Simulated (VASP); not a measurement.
Wanted: the native input for a VASP 6.6.1 run.

```yaml
Task: single point
Functional: r2SCAN
Potentials_or_basis: VASP PAW PBE potentials, release 64 (B, As)
Cutoff: 460 eV
k_mesh: 9 × 9 × 1
Occupations: gaussian, width 0.01 eV
Spin: no spin polarisation
Dipole_correction: yes
Further_INCAR_settings: ALGO = Normal; EDIFF = 1e-06; NBANDS = 11
```

BAs, a slab with vacuum:

```
CELL_PARAMETERS angstrom
3.36571 0.00000 0.00000
-1.68285 2.91479 0.00000
0.00000 0.00000 24.60000
ATOMIC_POSITIONS crystal
B 0.33333 0.66667 0.33333
As 0.66667 0.33333 0.33334
```

One way to write it, as run:

POSCAR

```
BAs
1.0
    3.3657076161      0.0000000000      0.0000000000
   -1.6828538081      2.9147882972      0.0000000000
    0.0000000000      0.0000000000     24.6000000000
B As
1 1
Direct
    0.3333333333      0.6666666667      0.3333308582
    0.6666666667      0.3333333333      0.3333358084
```

INCAR.step1

```
PREC     = Accurate       # precision mode
ENCUT    = 460            # plane-wave cutoff, eV
ISMEAR   = 0              # smearing method
SIGMA    = 0.01           # smearing width, eV
LREAL    = False          # projectors in reciprocal space
LASPH    = True           # aspherical terms in the spheres
NELM     = 120            # most SCF steps
LDIPOL   = True         
IDIPOL   = 3            
DIPOL    = 0.5 0.5 0.333
NBANDS   = 11             # bands
GGA      = PE             # functional
ALGO     = Normal         # electronic algorithm
EDIFF    = 1E-5           # SCF threshold, eV
LWAVE    = True           # write WAVECAR
LCHARG   = False          # write CHGCAR
GGA_COMPAT= False        
NELMDL   = -8
```

INCAR.step2

```
PREC     = Accurate       # precision mode
ENCUT    = 460            # plane-wave cutoff, eV
EDIFF    = 1E-6           # SCF threshold, eV
ISMEAR   = 0              # smearing method
SIGMA    = 0.01           # smearing width, eV
LREAL    = False          # projectors in reciprocal space
LASPH    = True           # aspherical terms in the spheres
NELM     = 120            # most SCF steps
ALGO     = Normal         # electronic algorithm
ISIF     = 2              # what is computed and relaxed
LWAVE    = False          # write WAVECAR
LCHARG   = False          # write CHGCAR
LDIPOL   = True         
IDIPOL   = 3            
DIPOL    = 0.5 0.5 0.333
METAGGA  = R2SCAN         # meta-GGA
LMIXTAU  = True         
NBANDS   = 11             # bands
ISTART   = 1            
GGA_COMPAT= False
```

KPOINTS

```
Automatic mesh
0
Gamma
  9 9 1
```

Potentials or basis: VASP PAW PBE potentials, release 64 (B, As).

Run with:

```console
$ cat potpaw_PBE.64/B/POTCAR potpaw_PBE.64/As/POTCAR > POTCAR
$ cp INCAR.step1 INCAR
$ mpirun -np 1 vasp_std > vasp.out
$ cp INCAR.step2 INCAR
$ mpirun -np 1 vasp_std > vasp.out
```

Results of the run:

| Quantity | Value |
| --- | --- |
| Band gap on the k mesh | 0.98 eV |

It took 6.8 min on 1 thread of Intel Xeon 8481C, on a shared host, peak memory 0.35 GiB.
